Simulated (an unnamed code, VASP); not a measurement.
# One calculation of PtSe2, two programs

```
CELL_PARAMETERS angstrom
3.56583 0.00000 0.00000
-1.78291 3.08810 0.00000
0.00000 0.00000 32.00000
ATOMIC_POSITIONS crystal
Pt 0.00000 0.00000 0.50000
Se 0.33333 0.66667 0.54711
Se 0.33333 0.66667 0.45289
```

Alike in both runs: task single point; functional LDA; k mesh 15 × 15 × 1; occupations gaussian, width 0.1 eV; no spin polarisation.

|  | VASP | unnamed code |
| --- | --- | --- |
| version | VASP 6.6.1 | unnamed code |
| potentials or method | VASP PAW LDA potentials, release 64 (Pt, Se), cutoff 400 eV | scalar-relativistic, plane waves, PAW |
| valence electrons in the cell | 22 | 50 |

|  | VASP | unnamed code | unnamed code less VASP |
| --- | --- | --- | --- |
| gap on the k mesh at the Fermi level (eV) | none | none | - |
| rms of the force components (eV/Å) | 0.273 | 0.293 | +0.0204 |

LDA's correlation is that of Perdew and Zunger in VASP and of Perdew and Wang (1992) in the unnamed code. Atom by atom the forces differ by 0.020 eV/Å (rms over components). A gap of «none» marks a metal or a gap that the smearing closes. VASP's potentials hold 22 valence electrons a cell and the unnamed code's 50, so a difference there can come from the potentials and not from the codes. The unnamed code's warnings: xc potential rough in thin density.

Neither program's run includes spin-orbit coupling.

Run times:

|  | VASP | unnamed code |
| --- | --- | --- |
| wall time | not given | 42 s |
| run on | 1 core | 2 threads |
| processor | Intel Xeon 8259CL | AMD EPYC (Zen 3) |
| launch command | `mpirun -np 1 vasp_std > vasp.out` | `dft run input.yaml --threads 2 --pin off --max-ram 5120MiB --backend cpu --events-out ev --progress --plain --runs-dir out` |

Each time is that of a single run on a host shared with other jobs, which can slow it. A run may also have computed things that aren't shown. The unnamed code was a development build. These times show the scale of the cost.
